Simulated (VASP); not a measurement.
## RuBrCl4: single point with PBE

The system is RuBrCl4.

```
CELL_PARAMETERS angstrom
5.99724 0.00000 0.00000
0.00000 5.99724 0.00000
0.00000 0.00000 5.99724
ATOMIC_POSITIONS crystal
Ru 0.00000 0.00000 0.00000
Br 0.50000 0.50000 0.50000
Cl 0.21032 0.21032 0.21032
Cl 0.21032 0.78968 0.78968
Cl 0.78968 0.78968 0.21032
Cl 0.78968 0.21032 0.78968
```

The cell was generated, and may not be a known phase.

```yaml
Program: VASP 6.6.1
Task: single point
Functional: PBE
Potentials_or_basis: VASP PAW PBE potentials, release 64 (Ru_pv, Br, Cl)
Cutoff: 520 eV
k_mesh: 6 × 6 × 6
Occupations: gaussian, width 0.1 eV
Spin: no spin polarisation
Dipole_correction: no
Further_INCAR_settings: ALGO = Normal; EDIFF = 1e-06; NBANDS = 34
```

```json
{
 "Pressure": "-0.1 GPa",
 "Largest force": "0.033 eV/Å",
 "Band gap on the k mesh": "zero (an odd number of electrons rules out a gap without spin polarisation)"
}
```

Forces in eV/Å, atoms in the order of the input:
```
Ru   0.000  0.000  0.000
Br   0.000  0.000  0.000
Cl  -0.019 -0.019 -0.019
Cl  -0.019  0.019  0.019
Cl   0.019  0.019 -0.019
Cl   0.019 -0.019  0.019
```

Levels at points of the mesh, in eV from the Fermi level:
| k point | band 23 | band 24 | band 25 | band 26 | band 27 | band 28 |
| --- | --- | --- | --- | --- | --- | --- |
| (0.00, 0.00, 0.00) | -0.58 | -0.31 | -0.31 | 1.09 | 1.09 | 1.09 |
| (0.50, 0.00, 0.00) | -0.75 | -0.20 | 0.06 | 0.96 | 1.39 | 1.39 |
| (0.50, 0.50, 0.00) | -0.64 | 0.00 | 0.02 | 0.96 | 1.34 | 1.34 |
| (0.50, 0.50, 0.50) | -0.55 | 0.02 | 0.02 | 1.11 | 1.11 | 1.11 |

Wall time 86 s on 1 thread of Intel(R) Xeon(R) 6975P-C (Granite Rapids), on a shared host, peak memory 0.39 GiB.

Caveat: an odd number of electrons without spin polarisation forces a metal; a magnetic or distorted state may lie lower.
